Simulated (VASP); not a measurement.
# MgO2 (I4/mcm) in VASP: notebook

MgO2 is run at these levels: r2SCAN, PBE; tasks: single point.

All numbers are computed with VASP 6.6.1; they aren't measurements. Logs are shortened: lines on timing, memory, paths and dates and some standing lists are left out, and cuts for length are marked.

### Step 1. The cell of the first run

Symmetry: I4/mcm, No. 140, tetragonal system. Conventional cell: a = 4.424 Å, b = 4.424 Å, c = 5.432 Å, α = 90.00°, β = 90.00°, γ = 90.00°. Within 2.9 Å of Mg (site symmetry 422) lie 8 O at 2.23 Å and 2 Mg at 2.72 Å. Within 2.0 Å of O (site symmetry m2m) lie 1 O at 1.50 Å.

### Step 2. Single point, r2SCAN (8.86 Å³/atom)

The input, POSCAR:

```
MgO2
1.0
   -2.2117967956      2.2117967956      2.7161879619
    2.2117967956     -2.2117967956      2.7161879619
    2.2117967956      2.2117967956     -2.7161879619
Mg O
2 4
Direct
    0.2500000000      0.2500000000      0.0000000000
    0.7500000000      0.7500000000      0.0000000000
    0.1197949079      0.6197949079      0.7395898158
    0.6197949079      0.8802050921      0.5000000000
    0.8802050921      0.3802050921      0.2604101842
    0.3802050921      0.1197949079      0.5000000000
```

The input, INCAR.step1:

```
SYSTEM = MgO2
  ALGO = Normal
  EDIFF = 1E-5
  ENCUT = 660
  GGA = PE
  GGA_COMPAT = .FALSE.
  ISMEAR = 0
  LASPH = .TRUE.
  LCHARG = .FALSE.
  LREAL = .FALSE.
  LWAVE = .TRUE.
  NBANDS = 23
  NELM = 120
  PREC = Accurate
  SIGMA = 0.01
```

The input, INCAR.step2:

```
SYSTEM = MgO2
  ALGO = Normal
  EDIFF = 1E-6
  ENCUT = 660
  GGA_COMPAT = .FALSE.
  ISIF = 2
  ISMEAR = 0
  ISTART = 1
  LASPH = .TRUE.
  LCHARG = .FALSE.
  LMIXTAU = .TRUE.
  LREAL = .FALSE.
  LWAVE = .FALSE.
  METAGGA = R2SCAN
  NBANDS = 23
  NELM = 120
  PREC = Accurate
  SIGMA = 0.01
```

The input, KPOINTS:

```
k-points
0
G
  6 6 6
  0 0 0
```

Potentials or basis: VASP PAW PBE potentials, release 64 (Mg, O).

Launch:

```sh
> cat potpaw_PBE.64/Mg/POTCAR potpaw_PBE.64/O/POTCAR > POTCAR
> cp INCAR.step1 INCAR
> mpirun -np 1 vasp_std > vasp.out
> cp INCAR.step2 INCAR
> mpirun -np 1 vasp_std > vasp.out
```

OUTCAR:

```text
SYSTEM = MgO2
   EDIFF = 1E-6
   ENCUT = 660
   ISIF = 2
   ISMEAR = 0
   ISTART = 1
   LASPH = .TRUE.
   LREAL = .FALSE.
   METAGGA = R2SCAN
   NELM = 120
   PREC = Accurate

 ion  position               nearest neighbor table
   1  0.250  0.250  0.000-   4 2.23   3 2.23   5 2.23   6 2.23   6 2.23   4 2.23   3 2.23   5 2.23
                             2 2.72   2 2.72   2 3.13   2 3.13   2 3.13   2 3.13
   2  0.750  0.750  0.000-   6 2.23   3 2.23   4 2.23   5 2.23   4 2.23   6 2.23   5 2.23   3 2.23
                             1 2.72   1 2.72   1 3.13   1 3.13   1 3.13   1 3.13
   3  0.120  0.620  0.740-   5 1.50   2 2.23   1 2.23   1 2.23   2 2.23
   4  0.620  0.880  0.500-   6 1.50   2 2.23   1 2.23   2 2.23   1 2.23
   5  0.880  0.380  0.260-   3 1.50   2 2.23   1 2.23   2 2.23   1 2.23
   6  0.380  0.120  0.500-   4 1.50   1 2.23   2 2.23   1 2.23   2 2.23

  LATTYP: Found a body centered tetragonal cell.
 ALAT       =     4.4235935912
 C/A-ratio  =     1.2280458889

  Lattice vectors:

 A1 = (  -2.2117967956,   2.2117967956,   2.7161879619)
 A2 = (   2.2117967956,  -2.2117967956,   2.7161879619)
 A3 = (   2.2117967956,   2.2117967956,  -2.7161879619)

Analysis of symmetry for initial positions (statically):
=====================================================================
 Subroutine PRICEL returns:
 Original cell was already a primitive cell.

 Routine SETGRP: Setting up the symmetry group for a
 body centered tetragonal supercell.

 Subroutine GETGRP returns: Found 16 space group operations
 (whereof  8 operations were pure point group operations)
 out of a pool of 16 trial point group operations.

The static configuration has the point symmetry C_4h.
 The point group associated with its full space group is D_4h.

Analysis of symmetry for dynamics (positions and initial velocities):
=====================================================================
 Subroutine PRICEL returns:
 Original cell was already a primitive cell.

 Routine SETGRP: Setting up the symmetry group for a
 body centered tetragonal supercell.

 Subroutine GETGRP returns: Found 16 space group operations
 (whereof  8 operations were pure point group operations)
 out of a pool of 16 trial point group operations.

The dynamic configuration has the point symmetry C_4h.
 The point group associated with its full space group is D_4h.

 Subroutine INISYM returns: Found 16 space group operations
 (whereof  8 operations are pure point group operations),
 and found     1 'primitive' translations

----------------------------------------------------------------------------------------

                                     Primitive cell

  volume of cell :      53.1509

  direct lattice vectors                    reciprocal lattice vectors
    -2.211796796  2.211796796  2.716187962     0.000000000  0.226060550  0.184081517
     2.211796796 -2.211796796  2.716187962     0.226060550  0.000000000  0.184081517
     2.211796796  2.211796796 -2.716187962     0.226060550  0.226060550  0.000000000

  length of vectors
     4.142676330  4.142676330  4.142676330     0.291529376  0.291529376  0.319697896

  position of ions in fractional coordinates (direct lattice)
     0.250000000  0.250000000  0.000000000
     0.750000000  0.750000000  0.000000000
     0.119794908  0.619794908  0.739589816
     0.619794908  0.880205092  0.500000000
     0.880205092  0.380205092  0.260410184
     0.380205092  0.119794908  0.500000000

  ion indices of the primitive-cell ions
   primitive index   ion index
                 1           1
                 2           2
                 3           3
                 4           4
                 5           5
                 6           6

----------------------------------------------------------------------------------------

 KPOINTS: k-points

Automatic generation of k-mesh.
 Grid dimensions read from file:
 generate k-points for:    6    6    6

 Generating k-lattice:

  Cartesian coordinates                     Fractional coordinates (reciprocal lattice)
     0.000000000  0.037676758  0.030680253     0.166666667 -0.000000000  0.000000000
     0.037676758  0.000000000  0.030680253    -0.000000000  0.166666667  0.000000000
     0.037676758  0.037676758  0.000000000     0.000000000  0.000000000  0.166666667

  Length of vectors
     0.048588229  0.048588229  0.053282983

  Shift w.r.t. Gamma in fractional coordinates (k-lattice)
     0.000000000  0.000000000  0.000000000

 Subroutine IBZKPT returns following result:
 ===========================================

 Found     30 irreducible k-points:

 Following reciprocal coordinates:
            Coordinates               Weight
  0.000000  0.000000  0.000000      1.000000
  0.166667  0.000000 -0.000000      8.000000
  0.333333 -0.000000  0.000000      8.000000
  0.500000  0.000000 -0.000000      4.000000
  0.166667  0.166667 -0.000000      8.000000
  0.333333  0.166667  0.000000     16.000000
[... 16 lines left out ...]
 -0.333333 -0.333333  0.166667      8.000000
 -0.166667 -0.333333  0.166667      8.000000
 [... further k-points ...]
   k-points           NKPTS =     30   k-points in BZ     NKDIM =     30   number of bands    NBANDS=     23
   number of dos      NEDOS =    301   number of ions     NIONS =      6
   total plane-waves  NPLWV =  46656
   dimension x,y,z NGX =    36 NGY =   36 NGZ =   36
   dimension x,y,z NGXF=    72 NGYF=   72 NGZF=   72
   ions per type =               2   4
   NGX,Y,Z   is equivalent  to a cutoff of  14.45, 14.45, 14.45 a.u.
   NGXF,Y,Z  is equivalent  to a cutoff of  28.89, 28.89, 28.89 a.u.
 SYSTEM =  MgO2
   PREC   = accura    normal or accurate (medium, high low for compatibility)
   ISTART =      1    job   : 0-new  1-cont  2-samecut
   ICHARG =      0    charge: 1-file 2-atom 10-const
   ISPIN  =      1    spin polarized calculation?
   LNONCOLLINEAR =      F non collinear calculations
   LSORBIT =      F    spin-orbit coupling
   LASPH  =      T    aspherical Exc in radial PAW
   ENCUT  =  660.0 eV  48.51 Ry    6.96 a.u.   8.68  8.68  8.68*2*pi/ulx,y,z
   NELM   =    120;   NELMIN=  2; NELMDL=  0     # of ELM steps
   EDIFF  = 0.1E-05   stopping-criterion for ELM
   LREAL  =      F    real-space projection
   EDIFFG = 0.1E-04   stopping-criterion for IOM
   NSW    =      0    number of steps for IOM
   IBRION =     -1    ionic relax: 0-MD 1-quasi-New 2-CG
   NFREE  =      0    steps in history (QN), initial steepest desc. (CG)
   ISIF   =      2    stress and relaxation
   ISYM   =      2    0-nonsym 1-usesym 2-fastsym
   POTIM  = 0.5000    time-step for ionic-motion
   TEBEG  =    0.0;   TEEND  =   0.0 temperature during run
   PSTRESS=    0.0 pullay stress
   NELECT =      28.0000    total number of electrons
   NUPDOWN=      -1.0000    fix difference up-down
   EMIN   =  10.00;   EMAX   =-10.00  energy-range for DOS
   EFERMI =   0.00;   METHOD = LEGACY
   ISMEAR =     0;   SIGMA  =   0.01  broadening in eV -4-tet -1-fermi 0-gaus
   EFERMI_NEDOS =   21; number of points for ismear=-14 and -15
   IALGO  =     38    algorithm
   IMIX   =      4    mixing-type and parameters
     AMIX     =   0.40;   BMIX     =  1.00
     AMIX_MAG =   1.60;   BMIX_MAG =  1.00
  volume/ion in A,a.u.               =       8.86        59.78
  Fermi-wavevector in a.u.,A,eV,Ry     =   1.322181  2.498559 23.785179  1.748161
  Thomas-Fermi vector in A             =   2.451880
   LORBIT       =      0    0 simple, 1 ext, 2 COOP (PROOUT), +10 PAW based schemes
   METAGGA = R2SCAN    functional components
   LHFCALC =     F    Hartree Fock is set to
   AEXX    =    0.0000 exact exchange contribution
   IVDW    =     0    specifies the selected vdW correction
   LEPSILON=     F    determine dielectric tensor
   LRPA    =     F    only Hartree local field effects (RPA)
 non-spin polarized calculation
 Gauss-broadening in eV      SIGMA  =   0.01
  energy-cutoff  :      660.00
  volume of cell :       53.15
 maximum number of plane-waves:      2091
   NGX = 17   NGY = 17   NGZ = 17

 number of electron      27.9999994 magnetization

 Free energy of the ion-electron system (eV)
  ---------------------------------------------------
  ext. energy  EPLUGINS =         0.00000000
  ---------------------------------------------------
  free energy    TOTEN  =       -42.30982974 eV

  energy without entropy =      -42.30982974  energy(sigma->0) =      -42.30982974

 E-fermi :   4.5553     XC(G=0): -11.8013

 val. band max:        4.4467508709   @ k =   0.5000   0.5000   0.5000
 cond. band min:       7.8922012631   @ k =  -0.1667   0.3333   0.1667
 fundamental gap:      3.4454503922
 Fermi energy:         4.5553393743

 k-point     1 :       0.0000    0.0000    0.0000
  band No.  band energies     occupation
      1     -19.0668      2.00000
      2     -17.3127      2.00000
      3     -12.1112      2.00000
      4     -12.1112      2.00000
      5      -2.6976      2.00000
      6      -2.4194      2.00000
[... 15 lines left out ...]
     22      17.9232      0.00000
     23      18.3480      0.00000

 k-point     2 :       0.1667    0.0000   -0.0000
  band No.  band energies     occupation
      1     -18.9464      2.00000
      2     -17.4280      2.00000
      3     -12.1407      2.00000
      4     -12.1368      2.00000
      5      -3.0277      2.00000
      6      -2.7552      2.00000
[... 15 lines left out ...]
     22      17.7081      0.00000
     23      18.1224      0.00000

 k-point     3 :       0.3333   -0.0000    0.0000
  band No.  band energies     occupation
      1     -18.6193      2.00000
      2     -17.7431      2.00000
      3     -12.1986      2.00000
      4     -12.1922      2.00000
      5      -3.4171      2.00000
      6      -3.2270      2.00000
[... 15 lines left out ...]
     22      17.1695      0.00000
     23      18.4909      0.00000
[... 495 lines left out ...]
 k-point    23 :      -0.3333   -0.3333    0.1667
  band No.  band energies     occupation
      1     -18.4665      2.00000
      2     -17.7949      2.00000
      3     -12.3955      2.00000
      4     -12.2337      2.00000
      5      -3.2381      2.00000
      6      -2.6003      2.00000
[... 15 lines left out ...]
     22      16.5779      0.00000
     23      18.8867      0.00000

 k-point    24 :      -0.1667   -0.3333    0.1667
  band No.  band energies     occupation
      1     -18.6889      2.00000
      2     -17.6153      2.00000
      3     -12.2508      2.00000
      4     -12.2484      2.00000
      5      -2.9525      2.00000
      6      -2.6551      2.00000
[... 15 lines left out ...]
     22      16.9346      0.00000
     23      18.8106      0.00000

 [... further k-points ...]
[... 5 lines left out ...]
  --------------------------------------------------------------------------------------
  -------------------------------------------------------------------------------------
  Total       -1.8927060     -1.8927060     -1.6731922      0.0000000      0.0000000      0.0000000
  in kB      -57.0536574    -57.0536574    -50.4366417      0.0000000      0.0000000      0.0000000
  external PRESSURE =     -54.8479855 kB  Pullay stress =       0.0000000 kB

 VOLUME and BASIS-vectors are now :
 -----------------------------------------------------------------------------
  energy-cutoff  :      660.00
  volume of cell :       53.15
      direct lattice vectors                 reciprocal lattice vectors
    -2.211796796  2.211796796  2.716187962     0.000000000  0.226060550  0.184081517
     2.211796796 -2.211796796  2.716187962     0.226060550  0.000000000  0.184081517
     2.211796796  2.211796796 -2.716187962     0.226060550  0.226060550  0.000000000

 POSITION                                       TOTAL-FORCE (eV/Angst)
 -----------------------------------------------------------------------------------
      0.00000      0.00000      1.35809        -0.000000     -0.000000      0.000000
      0.00000      0.00000      4.07428        -0.000000     -0.000000      0.000000
      2.74172      0.52992      0.00000         0.050457      0.050457     -0.000000
      1.68187      0.52992      2.71619        -0.050457      0.050457      0.000000
     -0.52992      1.68187      2.71619        -0.050457     -0.050457      0.000000
      0.52992      1.68187      0.00000         0.050457     -0.050457      0.000000
 -----------------------------------------------------------------------------------
    total drift:                               -0.000000      0.000000      0.000000

  FREE ENERGIE OF THE ION-ELECTRON SYSTEM (eV)
  ---------------------------------------------------
  free  energy   TOTEN  =       -42.3098297449 eV

  energy  without entropy=      -42.3098297449  energy(sigma->0) =      -42.30982974
```

It took 1.7 min on 1 thread of Intel Xeon 8481C, shared host; peak memory 0.24 GiB.

Results:

```yaml
Free_energy: -42.3098 eV
Pressure: -5.5 GPa
Largest_force: 0.071 eV/Å
Band_gap_on_the_k_mesh: 3.45 eV (least direct gap 4.22 eV)
```

Forces on the atoms (eV/Å):
```
Mg   0.000  0.000  0.000
Mg   0.000  0.000  0.000
O    0.050  0.050  0.000
O   -0.050  0.050  0.000
O   -0.050 -0.050  0.000
O    0.050 -0.050  0.000
```

Stress tensor (GPa, compression positive):
```
-5.71  0.00  0.00
 0.00 -5.71  0.00
 0.00  0.00 -5.04
```

Levels at points of the mesh, in eV from the valence-band top:
| k point | band 10 | band 11 | band 12 | band 13 | band 14 | band 15 | band 16 | band 17 | band 18 | band 19 |
| --- | --- | --- | --- | --- | --- | --- | --- | --- | --- | --- |
| (0.00, 0.00, 0.00) | -4.17 | -4.04 | -2.63 | -2.63 | -0.27 | 4.74 | 4.74 | 5.51 | 10.60 | 11.17 |
| (0.50, 0.00, 0.00) | -4.22 | -2.00 | -2.00 | -1.73 | -1.73 | 3.66 | 3.66 | 8.72 | 8.72 | 11.59 |
| (0.50, 0.50, 0.00) | -3.82 | -3.10 | -1.95 | -1.66 | -1.21 | 4.21 | 4.64 | 8.43 | 8.59 | 9.68 |
| (0.50, 0.50, 0.50) | -5.07 | -3.55 | -1.23 | -1.23 | 0.00 | 4.44 | 4.44 | 9.93 | 10.33 | 11.31 |

Caveat: the cell stands under tension; the PAW data sets were made with another functional, which shifts forces and pressure a little.

(Continued in part 2 of 2.)
